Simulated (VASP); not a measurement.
A run of VASP 6.6.1 is set up as follows.

POSCAR

```
Mn3Sn
1.0
    0.0000000000      3.1756102561      3.1756102561
    3.1756102561      0.0000000000      3.1756102561
    3.1756102561      3.1756102561      0.0000000000
Mn Sn
3 1
Direct
    0.7500000000      0.7500000000      0.7500000000
    0.2500000000      0.2500000000      0.2500000000
    0.5000000000      0.5000000000      0.5000000000
    0.0000000000      0.0000000000      0.0000000000
```

The input INCAR.step1:

```
SYSTEM = Mn3Sn
ALGO = Normal ; EDIFF = 1E-4
ENCUT = 520 ; GGA = PE
ISMEAR = 0 ; ISPIN = 2
LASPH = .True. ; LCHARG = .False.
LMAXMIX = 4 ; LREAL = .False.
LWAVE = .True. ; MAGMOM = 3.65 3.65 3.84 -0.11
NBANDS = 38 ; NELM = 150
PREC = Accurate ; SIGMA = 0.1
```

INCAR.step2

```
SYSTEM = Mn3Sn
ALGO = Normal ; EDIFF = 1E-7
ENCUT = 520 ; ISIF = 2
ISMEAR = 0 ; ISPIN = 2
ISTART = 1 ; LASPH = .True.
LCHARG = .False. ; LMAXMIX = 4
LMIXTAU = .True. ; LORBIT = 11
LREAL = .False. ; LWAVE = .False.
MAGMOM = 3.65 3.65 3.84 -0.11 ; METAGGA = R2SCAN
NBANDS = 38 ; NELM = 150
PREC = Accurate ; SIGMA = 0.1
```

Contents of KPOINTS:

```
k-points
0
Gamma
  6 6 6
  0 0 0
```

Potentials or basis: VASP PAW PBE potentials, release 64 (Mn_pv, Sn_d).

Command:

```bash
$ cat potpaw_PBE.64/Mn_pv/POTCAR potpaw_PBE.64/Sn_d/POTCAR > POTCAR
$ cp INCAR.step1 INCAR
$ mpirun -np 1 vasp_std > vasp.out
$ cp INCAR.step2 INCAR
$ mpirun -np 1 vasp_std > vasp.out
```

Question: Predict the site moments.

Answer: Mn +3.52, +3.77 (each value once); Sn -0.18 μB.

Question: Predict the pressure.

Answer: 0.5 GPa.

Question: What does it give for the net moment?

Answer: 10.79 μB per cell.

Caveat: the PAW data sets were made with another functional, which shifts forces and pressure a little.

Run time: the r2SCAN single point behind this (4 atoms in its input) took 5.9 min on one MPI rank of Intel Xeon Platinum 8375C (Ice Lake). The host was shared, so the time is rough.
